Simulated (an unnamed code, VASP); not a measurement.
## One calculation of YNbSe3, two programs

The input INCAR:

```
PREC = Accurate
ENCUT = 600
EDIFF = 1E-6
ISMEAR = 0
SIGMA = 0.1
LREAL = F
LASPH = T
NELM = 150
ALGO = Normal
ISIF = 3
LWAVE = F
LCHARG = F
ISPIN = 2
MAGMOM = 0.01 3.16 -0.28 -0.28 -0.28
LORBIT = 11
LMAXMIX = 4
GGA = PE
IBRION = 2
NSW = 90
EDIFFG = -0.04
```

KPOINTS

```
Automatic mesh
0
Gamma
  4 4 4
```

The input POSCAR:

```
YNbSe3
1.0
    5.0799223800      0.0000000000      0.0000000000
    0.0000000000      5.0799223800      0.0000000000
    0.0000000000      0.0000000000      5.0799223800
Y Nb Se
1 1 3
Direct
    0.0000000000      0.0000000000      0.0000000000
    0.5000000000      0.5000000000      0.5000000000
    0.5000000000      0.0000000000      0.0000000000
    0.0000000000      0.5000000000      0.0000000000
    0.0000000000      0.0000000000      0.5000000000
```

Input for the unnamed code:

```yaml
crystal:
  lattice:
    - [5.07992238, 0.0, 0.0]
    - [0.0, 5.07992238, 0.0]
    - [0.0, 0.0, 5.07992238]
  atoms:
    - { symbol: "Y", position: [0.0, 0.0, 0.0] }
    - { symbol: Nb, position: [0.5, 0.5, 0.5] }
    - { symbol: Se, position: [0.5, 0.0, 0.0] }
    - { symbol: Se, position: [0.0, 0.5, 0.0] }
    - { symbol: Se, position: [0.0, 0.0, 0.5] }
basis:
  ecutwfc: 420
kpoints:
  mp_grid: { grid: [4, 4, 4] }
hamiltonian:
  xc: pbe
scf:
  occupations: { method: gaussian, width: 0.1 }
  lower_state_search: "off"
output:
  forces: true
  stress: true
  eigenvalues: true
  populations: true
magnetization:
  spin_polarized: true
relax:
  adjacent_minimum: "off"
  f_tol: 0.04
  max_steps: 70
  cell: { stress_tol: 0.4 }
```

Alike in both runs: task relaxation of cell and atoms; functional PBE; k mesh 4 × 4 × 4; occupations gaussian, width 0.1 eV; collinear spin.

```csv
,VASP,unnamed code
version,VASP 6.6.1,unnamed code
potentials or method,"VASP PAW PBE potentials, release 64 (Y_sv, Nb_sv, Se), cutoff 600 eV","scalar-relativistic, plane waves, PAW"
valence electrons in the cell,42,72
```

```csv
,VASP,unnamed code,unnamed code less VASP
"gap on the k mesh at the Fermi level, each at its own relaxed structure (eV)",none,none,-
net moment per atom (μB),0.43,0.43,0.000
size of the moment on the site where the two differ most (μB),2.35,2.87,+0.524
relaxed volume (Å³/atom),30.48,30.46,-0.023
relaxed length of the cell vector where the two differ most in proportion (Å),5.341,5.340,-0.0014
```

Site moments also hang on the region over which each program counts them. A gap of «none» marks a metal or a gap that the smearing closes. VASP's potentials hold 42 valence electrons a cell and the unnamed code's 72, so a difference there can come from the potentials and not from the codes. The unnamed code's warnings: no starting moments.

Noted on VASP's run: the volume moved by over 15 %; too few bands were computed for a metal, which touches its energy and stress.

Time and hardware:

- unnamed code: 41 s of wall time on 1 thread of an Arm Neoverse V1, started by `dft run input.yaml --threads 1 --pin off --max-ram 2048MiB --backend cpu --events-out ev --progress --plain --runs-dir out`.

Each time is that of a single run on a host shared with other jobs, which can slow it. The unnamed code's time covers its whole relaxation, of 4 steps. The unnamed code was a development build. These times show the scale of the cost.
